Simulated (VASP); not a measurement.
# MnSi (P2_13) in VASP: notebook

MnSi is run at these levels: PBE+U; tasks: single point.

Everything below comes from runs of VASP 6.6.1. Logs are shortened: lines on timing, memory, paths and dates and some standing lists are left out, and cuts for length are marked.

## 1. The cell of the first run

It takes space group P2_13 (No. 198, cubic). The conventional cell has a = 4.558 Å, b = 4.558 Å, c = 4.558 Å, α = 90.00°, β = 90.00°, γ = 90.00°. Mn (site symmetry 3) has 7 Si at 2.31 to 2.54 Å and 6 Mn at 2.80 Å within 3.1 Å. Within 3.1 Å of Si (site symmetry 3) lie 7 Mn at 2.31 to 2.54 Å and 6 Si at 2.82 Å.

## 2. Single point, PBE+U, collinear spin, ferromagnetic start

Contents of INCAR:

```
SYSTEM = MnSi
ALGO = Normal ; EDIFF = 1E-6
ENCUT = 680 ; GGA = PE
GGA_COMPAT = .False. ; ISIF = 2
ISMEAR = 0 ; ISPIN = 2
LASPH = .True. ; LCHARG = .False.
LDAU = .True. ; LDAUJ = 0 0
LDAUL = 2 -1 ; LDAUPRINT = 1
LDAUTYPE = 2 ; LDAUU = 3.9 0
LMAXMIX = 4 ; LORBIT = 11
LREAL = .False. ; LWAVE = .False.
MAGMOM = 2 2 2 2 0 0 0 0 ; NBANDS = 52
NELM = 200 ; NUPDOWN = 8.0
PREC = Accurate ; SIGMA = 0.05
```

Contents of KPOINTS:

```
k-points
0
Gamma
  5 5 5
  0 0 0
```

Contents of POSCAR:

```
MnSi
1.0
    4.5580000000      0.0000000000      0.0000000000
    0.0000000000      4.5580000000      0.0000000000
    0.0000000000      0.0000000000      4.5580000000
Mn Si
4 4
Direct
    0.1380000000      0.1380000000      0.1380000000
    0.3620000000      0.8620000000      0.6380000000
    0.6380000000      0.3620000000      0.8620000000
    0.8620000000      0.6380000000      0.3620000000
    0.8450000000      0.8450000000      0.8450000000
    0.6550000000      0.1550000000      0.3450000000
    0.3450000000      0.6550000000      0.1550000000
    0.1550000000      0.3450000000      0.6550000000
```

Potentials or basis: VASP PAW PBE potentials, release 64 (Mn_sv, Si).

Launch:

```sh
$ cat potpaw_PBE.64/Mn_sv/POTCAR potpaw_PBE.64/Si/POTCAR > POTCAR
$ mpirun -np 1 vasp_std > vasp.out
```

OUTCAR:

```text
SYSTEM = MnSi
   EDIFF = 1E-6
   ENCUT = 680
   GGA = PE
   ISIF = 2
   ISMEAR = 0
   ISPIN = 2
   LASPH = .True.
   LORBIT = 11
   LREAL = .False.
   NELM = 200
   NUPDOWN = 8.0
   PREC = Accurate

 ion  position               nearest neighbor table
   1  0.138  0.138  0.138-   5 2.31   6 2.40   7 2.40   8 2.40   7 2.54   8 2.54   6 2.54
   2  0.362  0.862  0.638-   6 2.31   5 2.40   7 2.40   8 2.40   7 2.54   8 2.54   5 2.54
   3  0.638  0.362  0.862-   7 2.31   6 2.40   5 2.40   8 2.40   8 2.54   6 2.54   5 2.54
   4  0.862  0.638  0.362-   8 2.31   6 2.40   7 2.40   5 2.40   6 2.54   5 2.54   7 2.54
   5  0.845  0.845  0.845-   1 2.31   2 2.40   3 2.40   4 2.40   3 2.54   4 2.54   2 2.54   6 2.82
                             7 2.82   8 2.82   6 2.82   8 2.82   7 2.82
   6  0.655  0.155  0.345-   2 2.31   1 2.40   3 2.40   4 2.40   3 2.54   4 2.54   1 2.54   8 2.82
                             5 2.82   5 2.82   7 2.82   7 2.82   8 2.82
   7  0.345  0.655  0.155-   3 2.31   2 2.40   1 2.40   4 2.40   4 2.54   2 2.54   1 2.54   8 2.82
                             5 2.82   8 2.82   6 2.82   6 2.82   5 2.82
   8  0.155  0.345  0.655-   4 2.31   2 2.40   3 2.40   1 2.40   2 2.54   1 2.54   3 2.54   7 2.82
                             5 2.82   7 2.82   5 2.82   6 2.82   6 2.82

  LATTYP: Found a simple cubic cell.
 ALAT       =     4.5580000000

  Lattice vectors:

 A1 = (   4.5580000000,   0.0000000000,   0.0000000000)
 A2 = (   0.0000000000,   4.5580000000,   0.0000000000)
 A3 = (   0.0000000000,   0.0000000000,   4.5580000000)

Analysis of symmetry for initial positions (statically):
=====================================================================
 Subroutine PRICEL returns:
 Original cell was already a primitive cell.

 Routine SETGRP: Setting up the symmetry group for a
 simple cubic supercell.

 Subroutine GETGRP returns: Found 12 space group operations
 (whereof  3 operations were pure point group operations)
 out of a pool of 48 trial point group operations.

The static configuration has the point symmetry C_3 .
 The point group associated with its full space group is T   .

Analysis of symmetry for dynamics (positions and initial velocities):
=====================================================================
 Subroutine PRICEL returns:
 Original cell was already a primitive cell.

 Routine SETGRP: Setting up the symmetry group for a
 simple cubic supercell.

 Subroutine GETGRP returns: Found 12 space group operations
 (whereof  3 operations were pure point group operations)
 out of a pool of 48 trial point group operations.

The dynamic configuration has the point symmetry C_3 .
 The point group associated with its full space group is T   .

Analysis of structural, dynamic, and magnetic symmetry:
=====================================================================
 Subroutine PRICEL returns:
 Original cell was already a primitive cell.

 Routine SETGRP: Setting up the symmetry group for a
 simple cubic supercell.

 Subroutine GETGRP returns: Found 12 space group operations
 (whereof  3 operations were pure point group operations)
 out of a pool of 48 trial point group operations.

The overall configuration has the point symmetry C_3 .
 The point group associated with its full space group is T   .

 Subroutine INISYM returns: Found 12 space group operations
 (whereof  3 operations are pure point group operations),
 and found     1 'primitive' translations

----------------------------------------------------------------------------------------

                                     Primitive cell

  volume of cell :      94.6941

  direct lattice vectors                    reciprocal lattice vectors
     4.558000000  0.000000000  0.000000000     0.219394471  0.000000000  0.000000000
     0.000000000  4.558000000  0.000000000     0.000000000  0.219394471  0.000000000
     0.000000000  0.000000000  4.558000000     0.000000000  0.000000000  0.219394471

[... 105 lines left out ...]
   LORBIT       =     11    0 simple, 1 ext, 2 COOP (PROOUT), +10 PAW based schemes
 LDA+U is selected, type is set to LDAUTYPE =  2
   angular momentum for each species LDAUL =     2   -1
   U (eV)           for each species LDAUU =   3.9  0.0
   J (eV)           for each species LDAUJ =   0.0  0.0
   GGA     = PE    functional components
   LHFCALC =     F    Hartree Fock is set to
   AEXX    =    0.0000 exact exchange contribution
   IVDW    =     0    specifies the selected vdW correction
   LEPSILON=     F    determine dielectric tensor
   LRPA    =     F    only Hartree local field effects (RPA)
 spin polarized calculation
 Gauss-broadening in eV      SIGMA  =   0.05
  energy-cutoff  :      680.00
  volume of cell :       94.69
 maximum number of plane-waves:      3823
 NGX is ok and might be reduce to    40

atom =   1  type =  1  l = 2

 onsite density matrix

spin component  1
[... 116 lines left out ...]
  o =  0.1813  v =  0.0000  0.0000  0.0000  0.0000  0.0000  0.1454 -0.1762  0.1010 -0.0308  0.9678      0.0000  0.0000  0.0000  0.0000  0.0000  0.0000  0.0000  0.0000  0.0000  0.0000
  o =  0.1813  v =  0.0000  0.0000  0.0000  0.0000  0.0000 -0.1195 -0.0661  0.9678 -0.1857 -0.1010      0.0000  0.0000  0.0000  0.0000  0.0000  0.0000  0.0000  0.0000  0.0000  0.0000
  o =  0.2513  v =  0.0000  0.0000  0.0000  0.0000  0.0000  0.5774  0.5774  0.0000 -0.5774  0.0000      0.0000  0.0000  0.0000  0.0000  0.0000  0.0000  0.0000  0.0000  0.0000  0.0000
  o =  0.2847  v =  0.0000  0.0000  0.0000  0.0000  0.0000 -0.4227  0.7940  0.0952  0.3713  0.2099      0.0000  0.0000  0.0000  0.0000  0.0000  0.0000  0.0000  0.0000  0.0000  0.0000
  o =  0.2847  v =  0.0000  0.0000  0.0000  0.0000  0.0000 -0.6727 -0.0297 -0.2099 -0.7024  0.0952      0.0000  0.0000  0.0000  0.0000  0.0000  0.0000  0.0000  0.0000  0.0000  0.0000
  o =  0.7003  v =  0.7700 -0.3850  0.1922  0.3850 -0.2716  0.0000  0.0000  0.0000  0.0000  0.0000      0.0000  0.0000  0.0000  0.0000  0.0000  0.0000  0.0000  0.0000  0.0000  0.0000
  o =  0.7003  v = -0.0000  0.6668  0.2716  0.6668  0.1922  0.0000  0.0000  0.0000  0.0000  0.0000      0.0000  0.0000  0.0000  0.0000  0.0000  0.0000  0.0000  0.0000  0.0000  0.0000
  o =  0.7299  v = -0.5774 -0.5774  0.0000  0.5774 -0.0000  0.0000  0.0000  0.0000  0.0000  0.0000      0.0000  0.0000  0.0000  0.0000  0.0000  0.0000  0.0000  0.0000  0.0000  0.0000
  o =  0.7594  v =  0.0000 -0.2352  0.7698 -0.2352  0.5448  0.0000  0.0000  0.0000  0.0000  0.0000      0.0000  0.0000  0.0000  0.0000  0.0000  0.0000  0.0000  0.0000  0.0000  0.0000
  o =  0.7594  v =  0.2716 -0.1358 -0.5448  0.1358  0.7698  0.0000  0.0000  0.0000  0.0000  0.0000      0.0000  0.0000  0.0000  0.0000  0.0000  0.0000  0.0000  0.0000  0.0000  0.0000

 number of electron      75.9999919 magnetization       7.9999974

 Free energy of the ion-electron system (eV)
  ---------------------------------------------------
  ext. energy  EPLUGINS =         0.00000000
  ---------------------------------------------------
  free energy    TOTEN  =       -45.84036796 eV

  energy without entropy =      -45.83640891  energy(sigma->0) =      -45.83838844

 E-fermi :  13.2144     XC(G=0): -12.7140

 val. band max:       13.0524918315   @ k =   0.4000   0.0000   0.0000
 cond. band min:      12.0843337037   @ k =   0.4000   0.4000   0.4000
 fundamental gap:     -0.9681581278
 Fermi energy:        12.0437441007

 spin component 1

 k-point     1 :       0.0000    0.0000    0.0000
  band No.  band energies     occupation
      1     -67.6896      1.00000
      2     -67.6666      1.00000
      3     -67.6666      1.00000
      4     -67.6666      1.00000
      5     -36.5088      1.00000
      6     -36.5088      1.00000
[... 572 lines left out ...]
     49      17.7405      0.00000
     50      18.1385      0.00000
 Fermi energy:        13.2144007573

 spin component 2

 k-point     1 :       0.0000    0.0000    0.0000
  band No.  band energies     occupation
      1     -64.9521      1.00000
      2     -64.9264      1.00000
      3     -64.9264      1.00000
      4     -64.9264      1.00000
      5     -33.8466      1.00000
      6     -33.8466      1.00000
[... 572 lines left out ...]
     49      18.7302      0.00000
     50      18.9068      0.00000
 [bands above 50 left out]

------------------------ aborting loop because EDIFF is reached ----------------------------------------

  FORCE on cell =-STRESS in cart. coord.  units (eV):
  Direction    XX          YY          ZZ          XY          YZ          ZX
  --------------------------------------------------------------------------------------
  -------------------------------------------------------------------------------------
  Total        4.8866842      4.8866842      4.8866842      0.0000000      0.0000000      0.0000000
  in kB       82.6802721     82.6802721     82.6802721      0.0000000      0.0000000      0.0000000
  external PRESSURE =      82.6802721 kB  Pullay stress =       0.0000000 kB

 VOLUME and BASIS-vectors are now :
 -----------------------------------------------------------------------------
  energy-cutoff  :      680.00
  volume of cell :       94.69
      direct lattice vectors                 reciprocal lattice vectors
     4.558000000  0.000000000  0.000000000     0.219394471  0.000000000  0.000000000
     0.000000000  4.558000000  0.000000000     0.000000000  0.219394471  0.000000000
     0.000000000  0.000000000  4.558000000     0.000000000  0.000000000  0.219394471

 POSITION                                       TOTAL-FORCE (eV/Angst)
 -----------------------------------------------------------------------------------
      0.62900      0.62900      0.62900         0.081589      0.081589      0.081589
      1.65000      3.92900      2.90800        -0.081589     -0.081589      0.081589
      2.90800      1.65000      3.92900         0.081589     -0.081589     -0.081589
      3.92900      2.90800      1.65000        -0.081589      0.081589     -0.081589
      3.85151      3.85151      3.85151         0.001501      0.001501      0.001501
      2.98549      0.70649      1.57251        -0.001501     -0.001501      0.001501
      1.57251      2.98549      0.70649         0.001501     -0.001501     -0.001501
      0.70649      1.57251      2.98549        -0.001501      0.001501     -0.001501
 -----------------------------------------------------------------------------------
    total drift:                               -0.000001      0.000001     -0.000000

  FREE ENERGIE OF THE ION-ELECTRON SYSTEM (eV)
  ---------------------------------------------------
  free  energy   TOTEN  =       -45.8403679632 eV

  energy  without entropy=      -45.8364089117  energy(sigma->0) =      -45.83838844

 total charge

# of ion       s       p       d       tot
------------------------------------------
    1        2.190   6.076   4.801  13.067
    2        2.190   6.076   4.801  13.067
    3        2.190   6.076   4.801  13.067
    4        2.190   6.076   4.801  13.067
    5        0.747   0.909   0.000   1.657
    6        0.747   0.909   0.000   1.657
    7        0.747   0.909   0.000   1.657
    8        0.747   0.909   0.000   1.657
--------------------------------------------------
tot         11.748  27.941  19.205  58.893

 magnetization (x)

# of ion       s       p       d       tot
------------------------------------------
    1       -0.001  -0.002   2.457   2.455
    2       -0.001  -0.002   2.457   2.455
    3       -0.001  -0.002   2.457   2.455
    4       -0.001  -0.002   2.457   2.455
    5       -0.054  -0.161   0.000  -0.215
    6       -0.054  -0.161   0.000  -0.215
    7       -0.054  -0.161   0.000  -0.215
    8       -0.054  -0.161   0.000  -0.215
--------------------------------------------------
tot         -0.219  -0.650   9.827   8.958
```

Run time: 3.8 min. Hardware: 1 thread of AMD EPYC 7R43 (Zen 3), shared host; peak memory 0.31 GiB.

What came out:

* Free energy: -45.8404 eV
* Pressure: 8.3 GPa
* Largest force: 0.141 eV/Å
* Net moment: 8.00 μB per cell
* Site moments: Mn +2.46; Si -0.21 μB
* Valence electrons inside the program's atomic spheres: Mn 13.07; Si 1.66

Forces in eV/Å, atoms in the order of the input:
```
Mn   0.082  0.082  0.082
Mn  -0.082 -0.082  0.082
Mn   0.082 -0.082 -0.082
Mn  -0.082  0.082 -0.082
Si   0.002  0.002  0.002
Si  -0.002 -0.002  0.002
Si   0.002 -0.002 -0.002
Si  -0.002  0.002 -0.002
```

Eigenvalues of the final occupation matrices:
```tsv
site	spin	trace	eigenvalues
site 1 d	1	3.65	0.70 0.70 0.73 0.76 0.76
site 1 d	2	1.18	0.18 0.18 0.25 0.28 0.28
site 2 d	1	3.65	0.70 0.70 0.73 0.76 0.76
site 2 d	2	1.18	0.18 0.18 0.25 0.28 0.28
site 3 d	1	3.65	0.70 0.70 0.73 0.76 0.76
site 3 d	2	1.18	0.18 0.18 0.25 0.28 0.28
site 4 d	1	3.65	0.70 0.70 0.73 0.76 0.76
site 4 d	2	1.18	0.18 0.18 0.25 0.28 0.28
```

Caveat: the cell stands under pressure; the total moment is fixed, so each spin has its own Fermi level and the state may be an excited one; the U is typed as a test and isn't derived for this compound. The state reached can hang on the start; a lower one may exist.

## 3. Single point, PBE+U, collinear spin, ferromagnetic start

Contents of INCAR:

```
  PREC = Accurate
  ENCUT = 520
  EDIFF = 1E-6
  ISMEAR = 0
  SIGMA = 0.05
  LREAL = False
  LASPH = True
  NELM = 150
  ALGO = Normal
  ISIF = 2
  LWAVE = False
  LCHARG = False
  ISPIN = 2
  MAGMOM = 4.5 4.5 4.5 4.5 0 0 0 0
  LORBIT = 11
  LMAXMIX = 4
  LDAU = True
  LDAUTYPE = 2
  LDAUL = 2 -1
  LDAUU = 3.9 0
  LDAUJ = 0 0
  LDAUPRINT = 1
  GGA = PE
  NBANDS = 48
```

Contents of KPOINTS:

```
Automatic mesh
0
Gamma
  5 5 5
```

POSCAR is that of step 2.

Potentials or basis: VASP PAW PBE potentials, release 64 (Mn_pv, Si).

Launch:

```sh
$ cat potpaw_PBE.64/Mn_pv/POTCAR potpaw_PBE.64/Si/POTCAR > POTCAR
$ mpirun -np 1 vasp_std > vasp.out
```

OUTCAR:

```text
PREC = Accurate
   ENCUT = 520
   EDIFF = 1E-6
   ISMEAR = 0
   LREAL = False
   LASPH = True
   NELM = 150
   ISIF = 2
   ISPIN = 2
   LORBIT = 11
   GGA = PE

 ion  position               nearest neighbor table
   1  0.138  0.138  0.138-   5 2.31   6 2.40   7 2.40   8 2.40   7 2.54   8 2.54   6 2.54   3 2.80
                             4 2.80   2 2.80   2 2.80   4 2.80   3 2.80
   2  0.362  0.862  0.638-   6 2.31   5 2.40   7 2.40   8 2.40   7 2.54   8 2.54   5 2.54   1 2.80
                             1 2.80   3 2.80   3 2.80   4 2.80   4 2.80
   3  0.638  0.362  0.862-   7 2.31   6 2.40   5 2.40   8 2.40   8 2.54   6 2.54   5 2.54   1 2.80
                             4 2.80   2 2.80   2 2.80   4 2.80   1 2.80
   4  0.862  0.638  0.362-   8 2.31   6 2.40   7 2.40   5 2.40   6 2.54   5 2.54   7 2.54   1 2.80
                             3 2.80   2 2.80   1 2.80   2 2.80   3 2.80
   5  0.845  0.845  0.845-   1 2.31   2 2.40   3 2.40   4 2.40   3 2.54   4 2.54   2 2.54   6 2.82
                             7 2.82   8 2.82   6 2.82   8 2.82   7 2.82
   6  0.655  0.155  0.345-   2 2.31   1 2.40   3 2.40   4 2.40   3 2.54   4 2.54   1 2.54   8 2.82
                             5 2.82   5 2.82   7 2.82   7 2.82   8 2.82
   7  0.345  0.655  0.155-   3 2.31   2 2.40   1 2.40   4 2.40   4 2.54   2 2.54   1 2.54   8 2.82
[... 1462 lines left out ...]
    total drift:                                0.000000      0.000001      0.000000

  FREE ENERGIE OF THE ION-ELECTRON SYSTEM (eV)
  ---------------------------------------------------
  free  energy   TOTEN  =       -46.2528123655 eV

  energy  without entropy=      -46.2477558076  energy(sigma->0) =      -46.25028409

 total charge

# of ion       s       p       d       tot
------------------------------------------
    1        0.332   6.384   5.227  11.944
    2        0.332   6.384   5.227  11.944
    3        0.332   6.384   5.227  11.944
    4        0.332   6.384   5.227  11.944
    5        0.754   0.919   0.000   1.673
    6        0.754   0.919   0.000   1.673
    7        0.754   0.919   0.000   1.673
    8        0.754   0.919   0.000   1.673
--------------------------------------------------
tot          4.346  29.212  20.910  54.468

 magnetization (x)

# of ion       s       p       d       tot
------------------------------------------
    1       -0.003  -0.005   2.970   2.962
    2       -0.003  -0.005   2.970   2.962
    3       -0.003  -0.005   2.970   2.962
    4       -0.003  -0.005   2.970   2.962
    5       -0.053  -0.150   0.000  -0.203
    6       -0.053  -0.150   0.000  -0.203
    7       -0.053  -0.150   0.000  -0.203
    8       -0.053  -0.150   0.000  -0.203
--------------------------------------------------
tot         -0.225  -0.620  11.880  11.034
```

OSZICAR:

```text
N       E                     dE             d eps       ncg     rms          rms(c)
DAV:   1     0.820265825491E+03    0.82027E+03   -0.36009E+04  2112   0.168E+03
DAV:   2     0.100719211853E+02   -0.81019E+03   -0.77102E+03  2112   0.507E+02
DAV:   3    -0.475124584803E+02   -0.57584E+02   -0.55552E+02  2320   0.144E+02
DAV:   4    -0.490673556989E+02   -0.15549E+01   -0.15436E+01  2576   0.231E+01
DAV:   5    -0.490959884821E+02   -0.28633E-01   -0.28626E-01  2432   0.343E+00    0.378E+01
DAV:   6    -0.484810955850E+02    0.61489E+00   -0.67535E+01  2520   0.649E+01    0.256E+01
DAV:   7    -0.462136362293E+02    0.22675E+01   -0.18120E+01  2352   0.364E+01    0.103E+01
DAV:   8    -0.462845541699E+02   -0.70918E-01   -0.10223E+00  2432   0.391E+00    0.517E+00
DAV:   9    -0.462472748841E+02    0.37279E-01   -0.25260E-01  2424   0.355E+00    0.168E+00
DAV:  10    -0.462517348624E+02   -0.44600E-02   -0.35402E-02  2504   0.133E+00    0.809E-01
DAV:  11    -0.462523425290E+02   -0.60767E-03   -0.44850E-03  2608   0.408E-01    0.331E-01
DAV:  12    -0.462526806407E+02   -0.33811E-03   -0.87050E-04  2504   0.151E-01    0.127E-01
DAV:  13    -0.462527835712E+02   -0.10293E-03   -0.12299E-04  2488   0.583E-02    0.430E-02
DAV:  14    -0.462528032264E+02   -0.19655E-04   -0.52915E-05  2448   0.416E-02    0.217E-02
DAV:  15    -0.462528097525E+02   -0.65261E-05   -0.90225E-06  2240   0.183E-02    0.120E-02
DAV:  16    -0.462528115147E+02   -0.17622E-05   -0.35714E-06  1592   0.953E-03    0.530E-03
DAV:  17    -0.462528123655E+02   -0.85074E-06   -0.10016E-06  1248   0.529E-03
   1 F= -.46252812E+02 E0= -.46250284E+02  d E =-.505656E-02  mag=    10.2303
```

Wall time 3.3 min (1 thread of Oxide Virtual Turin-like, shared host); peak memory 0.24 GiB.

Results:

```yaml
Free_energy: -46.2528 eV
Pressure: 19.0 GPa
Largest_force: 0.562 eV/Å
Net_moment: 10.23 μB per cell
Site_moments: Mn +2.96; Si -0.20 μB
Valence_electrons_inside_the_program's_atomic_spheres: Mn 11.94; Si 1.67
```

Forces in eV/Å, atoms in the order of the input:
```
Mn   0.325  0.325  0.325
Mn  -0.325 -0.325  0.325
Mn   0.325 -0.325 -0.325
Mn  -0.325  0.325 -0.325
Si   0.013  0.013  0.013
Si  -0.013 -0.013  0.013
Si   0.013 -0.013 -0.013
Si  -0.013  0.013 -0.013
```

Eigenvalues of the final occupation matrices:
| site | spin | trace | eigenvalues |
| --- | --- | --- | --- |
| site 1 d | 1 | 4.12 | 0.81 0.81 0.81 0.84 0.84 |
| site 1 d | 2 | 1.14 | 0.19 0.19 0.22 0.27 0.27 |
| site 2 d | 1 | 4.12 | 0.81 0.81 0.81 0.84 0.84 |
| site 2 d | 2 | 1.14 | 0.19 0.19 0.22 0.27 0.27 |
| site 3 d | 1 | 4.12 | 0.81 0.81 0.81 0.84 0.84 |
| site 3 d | 2 | 1.14 | 0.19 0.19 0.22 0.27 0.27 |
| site 4 d | 1 | 4.12 | 0.81 0.81 0.81 0.84 0.84 |
| site 4 d | 2 | 1.14 | 0.19 0.19 0.22 0.27 0.27 |

Caveat: the cell stands under pressure; the U is typed as a test and isn't derived for this compound.
